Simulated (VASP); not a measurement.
# GaSb (F-43m) in VASP: elastic constants with LDA

Aim: the elastic constants of GaSb with LDA.

All numbers are computed with VASP 6.6.1; they aren't measurements. Logs are shortened: lines on timing, memory, paths and dates and some standing lists are left out, and cuts for length are marked.

### Step 1. The cell of the first run

It takes space group F-43m (No. 216, cubic). The conventional cell has a = 5.982 Å, b = 5.982 Å, c = 5.982 Å, α = 90.00°, β = 90.00°, γ = 90.00°. Ga (site symmetry -43m) has 4 Sb at 2.59 Å within 3.4 Å. Sb (site symmetry -43m) has 4 Ga at 2.59 Å within 3.4 Å.

### Step 2. Elastic constants, LDA

INCAR reads:

```
  PREC = Accurate
  ENCUT = 600
  EDIFF = 1E-8
  ISMEAR = -1
  SIGMA = 0.1
  LREAL = False
  LASPH = True
  NELM = 80
  ALGO = Normal
  ISIF = 3
  LWAVE = False
  LCHARG = False
  NBANDS = 16
  IBRION = 6
  NFREE = 2
  POTIM = 0.015
  NSW = 1
```

KPOINTS reads:

```
regular mesh
0
Gamma
  14 14 14
```

POSCAR reads:

```
GaSb
1.0
    0.0000000000      2.9912495648      2.9912495648
    2.9912495648      0.0000000000      2.9912495648
    2.9912495648      2.9912495648      0.0000000000
Ga Sb
1 1
Direct
    0.0000000000      0.0000000000      0.0000000000
    0.7500000000      0.7500000000      0.7500000000
```

Potentials or basis: VASP PAW LDA potentials, release 64 (Ga_d, Sb).

Run with:

```console
$ cat potpaw_LDA.64/Ga_d/POTCAR potpaw_LDA.64/Sb/POTCAR > POTCAR
$ mpirun -np 1 vasp_std > vasp.out
```

OUTCAR:

```text
PREC = Accurate
   ENCUT = 600
   EDIFF = 1E-8
   ISMEAR = -1
   LREAL = False
   LASPH = True
   NELM = 80
   ISIF = 3
   IBRION = 6
   NFREE = 2
   POTIM = 0.015
   NSW = 1

 ion  position               nearest neighbor table
   1  0.000  0.000  0.000-   2 2.59   2 2.59   2 2.59   2 2.59
   2  0.750  0.750  0.750-   1 2.59   1 2.59   1 2.59   1 2.59

  LATTYP: Found a face centered cubic cell.
 ALAT       =     5.9824991296

  Lattice vectors:

 A1 = (   0.0000000000,   2.9912495648,   2.9912495648)
 A2 = (   2.9912495648,   0.0000000000,   2.9912495648)
 A3 = (   2.9912495648,   2.9912495648,   0.0000000000)

Analysis of symmetry for initial positions (statically):
=====================================================================
 Subroutine PRICEL returns:
 Original cell was already a primitive cell.

 Routine SETGRP: Setting up the symmetry group for a
 face centered cubic supercell.

 Subroutine GETGRP returns: Found 24 space group operations
 (whereof 24 operations were pure point group operations)
 out of a pool of 48 trial point group operations.

The static configuration has the point symmetry T_d .

Analysis of symmetry for dynamics (positions and initial velocities):
=====================================================================
 Subroutine PRICEL returns:
 Original cell was already a primitive cell.

 Routine SETGRP: Setting up the symmetry group for a
 face centered cubic supercell.

 Subroutine GETGRP returns: Found 24 space group operations
 (whereof 24 operations were pure point group operations)
 out of a pool of 48 trial point group operations.

The dynamic configuration has the point symmetry T_d .

 Subroutine INISYM returns: Found 24 space group operations
 (whereof 24 operations are pure point group operations),
 and found     1 'primitive' translations

----------------------------------------------------------------------------------------

                                     Primitive cell

  volume of cell :      53.5289

  direct lattice vectors                    reciprocal lattice vectors
     0.000000000  2.991249565  2.991249565    -0.167154224  0.167154224  0.167154224
     2.991249565  0.000000000  2.991249565     0.167154224 -0.167154224  0.167154224
     2.991249565  2.991249565  0.000000000     0.167154224  0.167154224 -0.167154224

  length of vectors
     4.230265703  4.230265703  4.230265703     0.289519609  0.289519609  0.289519609

  position of ions in fractional coordinates (direct lattice)
     0.000000000  0.000000000  0.000000000
     0.750000000  0.750000000  0.750000000

  ion indices of the primitive-cell ions
   primitive index   ion index
                 1           1
                 2           2

----------------------------------------------------------------------------------------

 KPOINTS: regular mesh

Automatic generation of k-mesh.
 Grid dimensions read from file:
 generate k-points for:   14   14   14
[... 104 lines left out ...]

 number of electron      17.9999999 magnetization

 Free energy of the ion-electron system (eV)
  ---------------------------------------------------
  ext. energy  EPLUGINS =         0.00000000
  ---------------------------------------------------
  free energy    TOTEN  =        -8.66101178 eV

  energy without entropy =       -8.65996388  energy(sigma->0) =       -8.66048783

------------------------ aborting loop because EDIFF is reached ----------------------------------------

  FORCE on cell =-STRESS in cart. coord.  units (eV):
  Direction    XX          YY          ZZ          XY          YZ          ZX
  --------------------------------------------------------------------------------------
  -------------------------------------------------------------------------------------
  Total        0.7458024      0.7458024      0.7458024      0.0000000      0.0000000     -0.0000000
  in kB       22.3226830     22.3226830     22.3226830      0.0000000      0.0000000     -0.0000000
  external PRESSURE =      22.3226830 kB  Pullay stress =       0.0000000 kB
[... 89 lines left out ...]
  FREE ENERGIE OF THE ION-ELECTRON SYSTEM (eV)
  ---------------------------------------------------
  free  energy   TOTEN  =        -8.6461137644 eV

  energy  without entropy=       -8.6451257325  energy(sigma->0) =       -8.64561975

[... ionic steps 4 to 14 ...]

--------------------------------------- Ionic step       15  -------------------------------------------

 number of electron      17.9999999 magnetization

------------------------ aborting loop because EDIFF is reached ----------------------------------------
[... 67 lines left out ...]
--------------------------------------- Ionic step       17  -------------------------------------------

 number of electron      17.9999999 magnetization

 Free energy of the ion-electron system (eV)
  ---------------------------------------------------
  ext. energy  EPLUGINS =         0.00000000
  ---------------------------------------------------
  free energy    TOTEN  =        -8.65998620 eV

  energy without entropy =       -8.65892227  energy(sigma->0) =       -8.65945424

 E-fermi :   5.6224     XC(G=0):  -9.6884

 val. band max:        5.4443642433   @ k =   0.0000   0.0000   0.0000
 cond. band min:       5.7619491959   @ k =   0.0000   0.0000   0.0000
 fundamental gap:      0.3175849526
 Fermi energy:         5.6224290895

 k-point     1 :       0.0000    0.0000    0.0000
  band No.  band energies     occupation
      1      -9.8956      2.00000
      2      -9.8938      2.00000
      3      -9.8918      2.00000
      4      -9.8332      2.00000
      5      -9.8331      2.00000
      6      -6.6064      2.00000
[... 433 lines left out ...]
      3      -9.8820      2.00000
      4      -9.8374      2.00000
      5      -9.8317      2.00000
      6      -5.8020      2.00000
[... 8 lines left out ...]
     15      13.7622      0.00000
     16      14.2536      0.00000

 [... further k-points ...]

------------------------ aborting loop because EDIFF is reached ----------------------------------------

  FORCE on cell =-STRESS in cart. coord.  units (eV):
  Direction    XX          YY          ZZ          XY          YZ          ZX
  --------------------------------------------------------------------------------------
  -------------------------------------------------------------------------------------
  Total        0.7467439      0.7493036      0.7493036      0.0000000     -0.1344911      0.0000000
  in kB       22.3508653     22.4274801     22.4274801      0.0000000     -4.0254669      0.0000000
  external PRESSURE =      22.4019418 kB  Pullay stress =       0.0000000 kB
[... 17 lines left out ...]
  FREE ENERGIE OF THE ION-ELECTRON SYSTEM (eV)
  ---------------------------------------------------
  free  energy   TOTEN  =        -8.6599861997 eV

  energy  without entropy=       -8.6589222708  energy(sigma->0) =       -8.65945424

 INTERNAL STRAIN TENSORS FROM STRAINED CELLS
 ============================================

 INTERNAL STRAIN TENSOR FOR ION    1 for displacements in x,y,z  (eV/Angst):
          X           Y           Z          XY          YZ          ZX
  --------------------------------------------------------------------------------
  x     0.00000     0.00000     0.00000     0.00000    -8.96337     0.00000
  y     0.00000     0.00000    -0.00000     0.00000     0.00000    -8.96357
  z     0.00000    -0.00000    -0.00000    -8.96276    -0.00000    -0.00000

 INTERNAL STRAIN TENSORS FROM DISPLACED ATOMS
 ============================================

 INTERNAL STRAIN TENSOR FOR ION    1 for displacements in x,y,z  (eV/Angst):
          X           Y           Z          XY          YZ          ZX
  --------------------------------------------------------------------------------
  x     0.00000     0.00000     0.00000     0.00000    -8.96350     0.00000
  y     0.00000     0.00000     0.00000     0.00000     0.00000    -8.96350
  z     0.00000     0.00000     0.00000    -8.96350     0.00000     0.00000

 INTERNAL STRAIN TENSOR FOR ION    2 for displacements in x,y,z  (eV/Angst):
          X           Y           Z          XY          YZ          ZX
  --------------------------------------------------------------------------------
  x     0.00000    -0.00000    -0.00000     0.00000     8.95519     0.00000
  y    -0.00000     0.00000    -0.00000     0.00000     0.00000     8.95519
  z    -0.00000    -0.00000     0.00000     8.95519     0.00000     0.00000

 Eigenvectors and eigenvalues of the dynamical matrix
 ----------------------------------------------------

   1 f  =    7.089226 THz    44.542920 2PiTHz  236.471120 cm-1    29.318669 meV
             X         Y         Z           dx          dy          dz
      0.000000  0.000000  0.000000     0.797455   -0.000000    0.000000
      4.486874  4.486874  4.486874    -0.603379    0.000000    0.000000
[... 21 lines left out ...]
   6 f/i=    0.000545 THz     0.003426 2PiTHz    0.018187 cm-1     0.002255 meV
             X         Y         Z           dx          dy          dz
      0.000000  0.000000  0.000000    -0.097659    0.357710   -0.475996
      4.486874  4.486874  4.486874    -0.129071    0.472767   -0.629099

--------------------------------------------------------------------------------------------------------

 ELASTIC MODULI CONTR FROM IONIC RELAXATION (kBar)
 Direction    XX          YY          ZZ          XY          YZ          ZX
 --------------------------------------------------------------------------------
 XX          -0.0000      0.0000      0.0000      0.0000     -0.0000      0.0000
 YY           0.0000     -0.0000      0.0000      0.0000      0.0000     -0.0000
 ZZ           0.0000      0.0000     -0.0000     -0.0000      0.0000      0.0000
 XY           0.0000      0.0000     -0.0000   -263.5485      0.0000      0.0000
 YZ          -0.0000      0.0000      0.0000      0.0000   -263.5485      0.0000
 ZX           0.0000     -0.0000      0.0000      0.0000      0.0000   -263.5485
 --------------------------------------------------------------------------------

 TOTAL ELASTIC MODULI (kBar)
 Direction    XX          YY          ZZ          XY          YZ          ZX
 --------------------------------------------------------------------------------
 XX         945.7819    479.9318    479.9318      0.0000     -0.0000      0.0000
 YY         479.9318    945.7819    479.9318      0.0000     -0.0000      0.0000
 ZZ         479.9318    479.9318    945.7819     -0.0000     -0.0000      0.0000
 XY           0.0000      0.0000     -0.0000    433.4253     -0.0000     -0.0000
 YZ          -0.0000     -0.0000     -0.0000     -0.0000    433.4253     -0.0000
 ZX           0.0000      0.0000      0.0000     -0.0000     -0.0000    433.4253
 --------------------------------------------------------------------------------
```

Run time: 2.2 h. Hardware: 1 thread of Oxide Virtual Turin-like, shared host; peak memory 1.2 GiB.

What came out:

| Quantity | Value |
| --- | --- |
| Elastic constants C11, C12, C44 | 97, 50, 43 GPa |
| Voigt bulk modulus | 66 GPa |
| Highest phonon frequency at Γ, LO-TO splitting left out | 236 cm⁻¹ |

Phonon frequencies in cm⁻¹ (negative: imaginary):
```csv
q point,frequencies
"(0.000, 0.000, 0.000)",0 0 0 236 236 236
```

Elastic tensor in Voigt notation (GPa, in the Cartesian axes of the cell as first typed):
```
97 50 50  0  0  0
50 97 50  0  0  0
50 50 97  0  0  0
 0  0  0 43  0  0
 0  0  0  0 43  0
 0  0  0  0  0 43
```

Clamped-ion elastic tensor (GPa):
```
97 50 50  0  0  0
50 97 50  0  0  0
50 50 97  0  0  0
 0  0  0 70  0  0
 0  0  0  0 70  0
 0  0  0  0  0 70
```

Pressure term: the cell is under a pressure of 2.2 GPa, the mean of the first three numbers on the first "in kB" line of OUTCAR. With IBRION = 6, VASP's tables follow a convention in which the nine constants of the upper-left block (C11, C12, …, C33) lack the cell's pressure, while stability, moduli and sound speeds follow from the slopes of stress against strain, which include it. So 2.2 GPa was added to those nine, and the others, such as C44, are unchanged. That makes C11 97 GPa in place of 95, and the Voigt bulk modulus 66 GPa in place of 64. The table in the OUTCAR excerpt is as VASP printed it.

Caveat: the cell is under stress, which shifts elastic constants; spin-orbit coupling is left out, which moves the levels of the heavy elements.
